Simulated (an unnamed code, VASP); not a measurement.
# Pd in VASP and in the unnamed code

Contents of INCAR:

```
SYSTEM = Pd
ALGO = Normal ; EDIFF = 1E-7
ENCUT = 520 ; ISIF = 2
ISMEAR = 1 ; ISPIN = 2
LASPH = .TRUE. ; LCHARG = .FALSE.
LMAXMIX = 4 ; LORBIT = 11
LREAL = .FALSE. ; LWAVE = .FALSE.
MAGMOM = 0.5 ; NBANDS = 15
NELM = 150 ; PREC = Accurate
SIGMA = 1.0
```

File KPOINTS:

```
k-points
0
G
  14 14 14
  0 0 0
```

The input POSCAR:

```
Pd
1.0
    0.0000000000      1.9202771092      1.9202771092
    1.9202771092      0.0000000000      1.9202771092
    1.9202771092      1.9202771092      0.0000000000
Pd
1
Direct
    0.0000000000      0.0000000000      0.0000000000
```

Input for the unnamed code:

```yaml
crystal:
  lattice:
    - [0.0, 1.9202771092, 1.9202771092]
    - [1.9202771092, 0.0, 1.9202771092]
    - [1.9202771092, 1.9202771092, 0.0]
  atoms:
    - { symbol: Pd, position: [0.0, 0.0, 0.0], spin: 0.5 }
hamiltonian:
  xc: lda
  pseudopotentials:
    kind: paw
    paw:
      Pd: "pseudopotentials/Pd.paw"
basis:
  ecutwfc: 420
  fft_grid_basis: typed
kpoints:
  mp_grid: { grid: [14, 14, 14], shift: [0, 0, 0] }
magnetization:
  spin_polarized: true
scf:
  occupations: { method: methfessel_paxton, width: 1.0 }
  lower_state_search: "off"
output:
  stress: true
```

Alike in both runs: task single point; functional LDA; k mesh 14 × 14 × 14; occupations methfessel-paxton of order 1, width 1 eV; collinear spin.

|  | VASP | unnamed code |
| --- | --- | --- |
| version | VASP 6.6.1 | unnamed code |
| potentials or method | VASP PAW LDA potentials, release 64 (Pd), cutoff 520 eV | plane waves (420 eV) with PAW, scalar-relativistic |
| valence electrons in the cell | 10 | 18 |

```csv
,VASP,unnamed code,unnamed code less VASP
pressure (GPa),0.1,-0.2,-0.25
net moment per atom (μB),0.00,0.00,0.000
```

LDA's correlation is that of Perdew and Zunger in VASP and of Perdew and Wang (1992) in the unnamed code. VASP's potentials hold 10 valence electrons a cell and the unnamed code's 18, so a difference there can come from the potentials and not from the codes. The unnamed code's warnings: seeded moment not kept, stability check not made.

Time and hardware:

|  | VASP | unnamed code |
| --- | --- | --- |
| wall time | not given | 2.6 s |
| run on | 1 core | 2 threads |
| processor | Intel Xeon Platinum 8488C (Sapphire Rapids) | Arm Neoverse V1 |
| launch command | `mpirun -np 1 vasp_std > vasp.out` | `dft run input.yaml --threads 2 --pin off --max-ram 5120MiB --backend cpu --events-out ev --progress --plain --runs-dir out` |

Each time is that of a single run on a shared host, so it is rough. A run may also have computed things that aren't shown. The unnamed code was a development build.
